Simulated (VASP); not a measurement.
A run of VASP 6.6.1:

Contents of INCAR:

```
SYSTEM = Ti
PREC     = Accurate       ! precision mode
ENCUT    = 550            ! plane-wave cutoff, eV
EDIFF    = 1E-6           ! SCF threshold, eV
ISMEAR   = 0              ! smearing method
SIGMA    = 0.15           ! smearing width, eV
LREAL    = .False.        ! projectors in reciprocal space
LASPH    = .True.         ! aspherical terms in the spheres
NELM     = 300            ! most SCF steps
ALGO     = All            ! electronic algorithm
ISIF     = 2              ! what is computed and relaxed
LWAVE    = .False.        ! write WAVECAR
LCHARG   = .True.         ! write CHGCAR
GGA      = PS             ! functional
LVHAR    = .True.       
NBANDS   = 25             ! bands
GGA_COMPAT= .False.      
ISEARCH  = 1            
KPAR     = 4
```

File KPOINTS:

```
regular mesh
0
Gamma
  12 12 14
  0 0 0
```

POSCAR

```
Ti
1.0
    4.4607000000      0.0000000000      0.0000000000
   -2.2303500000      3.8630795187      0.0000000000
    0.0000000000      0.0000000000      2.4625000000
Ti
3
Direct
    0.0000000000      0.0000000000      0.0000000000
    0.3333333333      0.6666666667      0.5000000000
    0.6666666667      0.3333333333      0.5000000000
```

Potentials or basis: VASP PAW PBE potentials, release 64 (Ti_sv).

The run is started by

```sh
$ cat potpaw_PBE.64/Ti_sv/POTCAR > POTCAR
$ mpirun -np 4 vasp_std > vasp.out
```

Hardware: 4 MPI ranks on AMD EPYC 7R43 64-Core Processor (Zen 3) (shared host).

Q: How long does it take, and how much memory?

A: Wall time 2.1 min on 4 MPI ranks on AMD EPYC 7R43 64-Core Processor (Zen 3), with other jobs on the host, peak memory 0.37 GiB a rank. Counts: scf iterations 24, k points 152.
